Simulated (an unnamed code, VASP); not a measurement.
## K3BaF5 in VASP and in the unnamed code

```
CELL_PARAMETERS angstrom
7.99133 0.00000 0.00000
-3.99567 6.92070 0.00000
0.00000 0.00000 3.51992
ATOMIC_POSITIONS crystal
K 0.48449 0.00000 0.50000
K 0.51551 0.51551 0.50000
K 0.00000 0.48449 0.50000
Ba 0.00000 0.00000 0.50000
F 0.22969 0.00000 0.00000
F 0.00000 0.22969 0.00000
F 0.66667 0.33333 0.00000
F 0.33333 0.66667 0.00000
F 0.77031 0.77031 0.00000
```

Change from the starting cell: species swapped into the Lu3Ga5Ni type (P-62m, No. 189).

Alike in both runs: task relaxation of cell and atoms; functional PBE; k mesh 3 × 3 × 6; occupations gaussian, width 0.1 eV; no spin polarisation.

|  | VASP | unnamed code |
| --- | --- | --- |
| version | VASP 6.6.1 | unnamed code |
| potentials or method | VASP PAW PBE potentials, release 64 (K_sv, Ba_sv, F) | scalar-relativistic, plane waves, PAW |
| plane-wave cutoff (eV) | 600 | 420 |
| valence electrons in the cell | 72 | 72 |

|  | VASP | unnamed code | unnamed code less VASP |
| --- | --- | --- | --- |
| gap on the k mesh at the Fermi level, each at its own relaxed structure (eV) | 4.13 | 4.22 | +0.085 |
| relaxed volume (Å³/atom) | 21.89 | 21.63 | -0.262 |
| relaxed length of the cell vector where the two differ most in proportion (Å) | 3.537 | 3.520 | -0.0169 |

Spin-orbit coupling is off throughout.

Run times:

- unnamed code: 8.4 s of wall time on 1 thread of an Intel Xeon 6975P-C (Granite Rapids), started by `dft run input.yaml --threads 1 --pin off --max-ram 2560MiB --backend cpu --events-out ev --progress --plain --runs-dir out`.

Each run was timed once on a host shared with other jobs, which can slow it. The unnamed code's time covers its whole relaxation, of 2 steps. The unnamed code was a development build.
